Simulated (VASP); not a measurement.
Runs of VASP 6.6.1 on PbI2. The structure is trigonal, space group P-3m1 (No. 164). The conventional cell has a = 4.566 Å, b = 4.566 Å, c = 7.041 Å, α = 90.00°, β = 90.00°, γ = 120.00°. Within 4.3 Å of Pb (site symmetry -3m) lie 6 I at 3.24 Å. I (site symmetry 3m) has 3 Pb at 3.24 Å and 3 I at 4.21 Å within 4.3 Å. 

```csv
level,k mesh,cutoff (eV),grid for exact exchange (PRECFOCK),share of exact exchange,screening parameter,gap on the mesh (eV),pressure (GPa),largest force (eV/Å)
PBE,6 × 6 × 2,500,-,-,-,2.23,(a),0.04
PBE,6 × 6 × 4,500,-,-,-,2.23,1.2,0.05
r2SCAN,6 × 6 × 2,550,-,-,-,2.62,0.7,0.01
HSE06,6 × 6 × 2,400,Normal,0.25,0.2079 1/Å,2.93,0.7,0.08
```

Alike in all rows: task single point; potentials or basis VASP PAW PBE potentials, release 64 (Pb_d, I); no spin polarisation; cell as given; smearing gaussian 0.01 eV.

Question: Estimate the missing entries.

Answer: (a) 1.3.

Caveats: some runs use coarse meshes; spin-orbit coupling is left out, which moves the levels of the heavy elements; this functional lacks dispersion, which binds layers or chains, so the pressure and a relaxed spacing across them are unreliable (at least some runs); the PAW data sets were made with another functional, which shifts forces and pressure a little (at least some runs).

A k mesh can miss the band edges, and the runs leave out spin-orbit coupling on I, Pb.

Wall-clock times with 3 atoms in the input: PBE single point (2 runs), 61 to 97 s each; r2SCAN single point, 4.6 min; HSE06 single point, 41 min. They ran on one MPI rank of Intel Xeon Platinum 8175M (Skylake/Cascade Lake). Launch command: `mpirun -np 1 vasp_std > vasp.out`. This isn't a like-for-like benchmark. The hosts were shared with other jobs, which can slow a run.
